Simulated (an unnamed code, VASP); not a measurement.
One calculation of HfZrS4, two programs

File INCAR:

```
SYSTEM = HfZrS4
PREC = Accurate ; ENCUT = 600
EDIFF = 1E-7 ; ISMEAR = 0
SIGMA = 0.1 ; LREAL = .False.
LASPH = .True. ; NELM = 100
ALGO = Normal ; ISIF = 3
LWAVE = .False. ; LCHARG = .False.
GGA = PE ; IBRION = 2
NSW = 90 ; EDIFFG = -0.04
```

KPOINTS

```
regular mesh
0
Gamma
  6 6 2
  0 0 0
```

Contents of POSCAR:

```
HfZrS4
1.0
    3.5688148600      0.0000000000      0.0000000000
   -1.7844074300      3.0906843300      0.0000000000
    0.0000000000      0.0000000000     11.8753710700
Zr Hf S
1 1 4
Direct
    0.0000000000      0.0000000000      0.0000000000
    0.0000000000      0.0000000000      0.5000000000
    0.6666666700      0.3333333300      0.3819760400
    0.6666666700      0.3333333300      0.8819760400
    0.3333333300      0.6666666700      0.1180239600
    0.3333333300      0.6666666700      0.6180239600
```

Input for the unnamed code:

```yaml
crystal:
  lattice:
    - [3.56881486, 0.0, 0.0]
    - [-1.78440743, 3.09068433, 0.0]
    - [0.0, 0.0, 11.87537107]
  atoms:
    - { symbol: Zr, position: [0.0, 0.0, 0.0] }
    - { symbol: Hf, position: [0.0, 0.0, 0.5] }
    - { symbol: S, position: [0.66666667, 0.33333333, 0.38197604] }
    - { symbol: S, position: [0.66666667, 0.33333333, 0.88197604] }
    - { symbol: S, position: [0.33333333, 0.66666667, 0.11802396] }
    - { symbol: S, position: [0.33333333, 0.66666667, 0.61802396] }
basis:
  ecutwfc: 420
kpoints:
  mp_grid: { grid: [6, 6, 2] }
hamiltonian:
  xc: pbe
scf:
  occupations: { method: gaussian, width: 0.1 }
  lower_state_search: "off"
output:
  forces: true
  stress: true
  eigenvalues: true
relax:
  adjacent_minimum: "off"
  f_tol: 0.04
  max_steps: 70
  cell: { stress_tol: 0.4 }
```

Alike in both runs: task relaxation of cell and atoms; functional PBE; k mesh 6 × 6 × 2; occupations gaussian, width 0.1 eV; no spin polarisation.

|  | VASP | unnamed code |
| --- | --- | --- |
| version | VASP 6.6.1 | unnamed code |
| potentials or method | VASP PAW PBE potentials, release 64 (Zr_sv, Hf_pv, S), cutoff 600 eV | scalar-relativistic, plane waves, PAW |
| valence electrons in the cell | 46 | 62 |

The unnamed code gave:

- gap on the k mesh at the Fermi level, each at its own relaxed structure (eV): 1.12
- relaxed volume (Å³/atom): 25.42
- relaxed length of the cell vector where the two differ most in proportion (Å): 13.084

Q: Which values does VASP return?

A: gap on the k mesh at the Fermi level, each at its own relaxed structure (eV): 1.12; relaxed volume (Å³/atom): 25.83; relaxed length of the cell vector where the two differ most in proportion (Å): 13.311.

VASP's potentials hold 46 valence electrons a cell and the unnamed code's 62, so a difference there can come from the potentials and not from the codes.

Spin-orbit coupling is off throughout. Noted on VASP's run: the volume moved by over 15 %.

Run times:

- unnamed code: 40 s of wall time on 1 thread of an Arm Neoverse V1, started by `dft run input.yaml --threads 1 --pin off --max-ram 2560MiB --backend cpu --events-out ev --progress --plain --runs-dir out`.

Each time is that of a single run on a host shared with other jobs, which can slow it. The unnamed code's time covers its whole relaxation, of 7 steps. The unnamed code was a development build.
